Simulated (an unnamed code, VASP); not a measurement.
Mo6CO: VASP beside the unnamed code

The input INCAR:

```
SYSTEM = Mo6CO
PREC     = Accurate       ! precision mode
ENCUT    = 1000           ! plane-wave cutoff, eV
EDIFF    = 1E-6           ! SCF threshold, eV
ISMEAR   = 0              ! smearing method
SIGMA    = 0.1            ! smearing width, eV
LREAL    = .False.        ! projectors in reciprocal space
LASPH    = .True.         ! aspherical terms in the spheres
NELM     = 120            ! most SCF steps
ALGO     = Normal         ! electronic algorithm
ISIF     = 2              ! what is computed and relaxed
LWAVE    = .False.        ! write WAVECAR
LCHARG   = .False.        ! write CHGCAR
LDIPOL   = .True.       
IDIPOL   = 3            
DIPOL    = 0.5 0.5 0.338
GGA      = PE             ! functional
NBANDS   = 57             ! bands
GGA_COMPAT= .False.      
NELMDL   = -8
```

The input KPOINTS:

```
Automatic mesh
0
Gamma
  6 6 1
  0 0 0
```

POSCAR

```
Mo6CO
1.0
    4.4695765303      0.0000000000      0.0000000000
   -2.2347882651      3.8707668194      0.0000000000
    0.0000000000      0.0000000000     22.2595667262
Mo C O
6 1 1
Direct
    0.6666666667      0.3333333333      0.1796980170
    0.3333333333      0.6666666667      0.2206848206
    0.0000000000      0.0000000000      0.2616716241
    0.6666666667      0.3333333333      0.2990464568
    0.3333333333      0.6666666667      0.3355219825
    0.0000000000      0.0000000000      0.3710569405
    0.1666666667      0.3333333333      0.4910053668
    0.1666666667      0.3333333333      0.5431177918
```

Input for the unnamed code:

```yaml
crystal:
  lattice:
    - [4.4695765303, 0.0, 0.0]
    - [-2.2347882651, 3.8707668194, 0.0]
    - [0.0, 0.0, 22.2595667262]
  atoms:
    - { symbol: Mo, position: [0.6666666667, 0.3333333333, 0.179698017] }
    - { symbol: Mo, position: [0.3333333333, 0.6666666667, 0.2206848206] }
    - { symbol: Mo, position: [0.0, 0.0, 0.2616716241] }
    - { symbol: Mo, position: [0.6666666667, 0.3333333333, 0.2990464568] }
    - { symbol: Mo, position: [0.3333333333, 0.6666666667, 0.3355219825] }
    - { symbol: Mo, position: [0.0, 0.0, 0.3710569405] }
    - { symbol: C, position: [0.1666666667, 0.3333333333, 0.4910053668] }
    - { symbol: O, position: [0.1666666667, 0.3333333333, 0.5431177918] }
basis:
  ecutwfc: 420
kpoints:
  mp_grid: { grid: [6, 6, 1] }
hamiltonian:
  xc: pbe
  pseudopotentials: { kind: paw, paw: { folder: soft_1 } }
scf:
  occupations: { method: gaussian, width: 0.1 }
output:
  forces: true
  eigenvalues: true
efield:
  axis: 3
  dipole_correction: true
  ramp_width: 0.04
```

Alike in both runs: task single point; functional PBE; k mesh 6 × 6 × 1; occupations gaussian, width 0.1 eV; no spin polarisation.

|  | VASP | unnamed code |
| --- | --- | --- |
| version | VASP 6.6.1 | unnamed code |
| potentials or method | VASP PAW PBE potentials, release 64 (Mo_sv, C_h, O_h) | scalar-relativistic, plane waves, PAW |
| plane-wave cutoff (eV) | 1000 | 420 |
| valence electrons in the cell | 94 | 94 |

The unnamed code gave:

```
gap on the k mesh at the Fermi level (eV) : none
rms of the force components (eV/Å)        : 0.708
```

**Question.** Estimate VASP's values.

**Answer.** gap on the k mesh at the Fermi level (eV): none; rms of the force components (eV/Å): 0.712.

Atom by atom the forces differ by 0.018 eV/Å (rms over components). A gap of «none» marks a metal or a gap that the smearing closes.

Time and hardware:

|  | VASP | unnamed code |
| --- | --- | --- |
| wall time | not given | 30 s |
| run on | 1 core | 2 threads |
| processor | Intel Xeon Platinum 8488C (Sapphire Rapids) | Arm Neoverse N1 |
| launch command | `mpirun -np 1 vasp_std > vasp.out` | `dft run input.yaml --threads 2 --pin off --max-ram 6144MiB --backend cpu --events-out ev --progress --plain --runs-dir out` |

Each run was timed once on a host shared with other jobs, which can slow it. A time includes anything else that the run computed. The unnamed code was a development build. These times show the scale of the cost.
